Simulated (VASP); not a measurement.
Here is a VASP 6.6.1 calculation.

Contents of POSCAR:

```
Ta
1.0
    2.9486719682      0.0000000000      0.0000000000
   -1.4743359841      2.5536248319      0.0000000000
    0.0000000000      0.0000000000      9.8374954924
Ta
4
Direct
    0.0000000000      0.0000000000      0.0000000000
    0.0000000000      0.0000000000      0.5000000000
    0.3333333333      0.6666666667      0.7500000000
    0.6666666667      0.3333333333      0.2500000000
```

The input INCAR.step1:

```
SYSTEM = Ta
PREC = Accurate
ENCUT = 520
ISMEAR = 0
SIGMA = 0.1
LREAL = .FALSE.
LASPH = .TRUE.
NELM = 60
NBANDS = 30
GGA = PE
ALGO = Normal
EDIFF = 1E-4
LWAVE = .TRUE.
LCHARG = .FALSE.
```

The input INCAR.step2:

```
SYSTEM = Ta
PREC = Accurate
ENCUT = 520
EDIFF = 1E-6
ISMEAR = 0
SIGMA = 0.1
LREAL = .FALSE.
LASPH = .TRUE.
NELM = 60
ALGO = Normal
ISIF = 2
LWAVE = .FALSE.
LCHARG = .FALSE.
METAGGA = R2SCAN
LMIXTAU = .TRUE.
NBANDS = 30
ISTART = 1
```

File KPOINTS:

```
Automatic mesh
0
G
  6 6 2
  0 0 0
```

Potentials or basis: VASP PAW PBE potentials, release 64 (Ta_pv).

Command:

```console
$ cat potpaw_PBE.64/Ta_pv/POTCAR > POTCAR
$ cp INCAR.step1 INCAR
$ mpirun -np 1 vasp_std > vasp.out
$ cp INCAR.step2 INCAR
$ mpirun -np 1 vasp_std > vasp.out
```

Task: Predict the band gap on the k mesh.

Result: Zero (bands 22 and 23 overlap by 1.26 eV).

Task: What does it give for the pressure?

Result: 0.6 GPa.

Stress tensor (GPa, compression positive):
```
0.57 0.00 0.00
0.00 0.57 0.00
0.00 0.00 0.77
```

Caveat: the k points lie up to 0.41 Å⁻¹ apart, too coarse for converged energies and pressures of a metal; the PAW data sets were made with another functional, which shifts forces and pressure a little; spin-orbit coupling is left out, which moves the levels of the heavy elements.

Time and hardware: the r2SCAN single point behind this (4 atoms in its input) needed 3.4 min (wall time) on one MPI rank of virtual AMD Turin. The host was shared, so the time is rough.
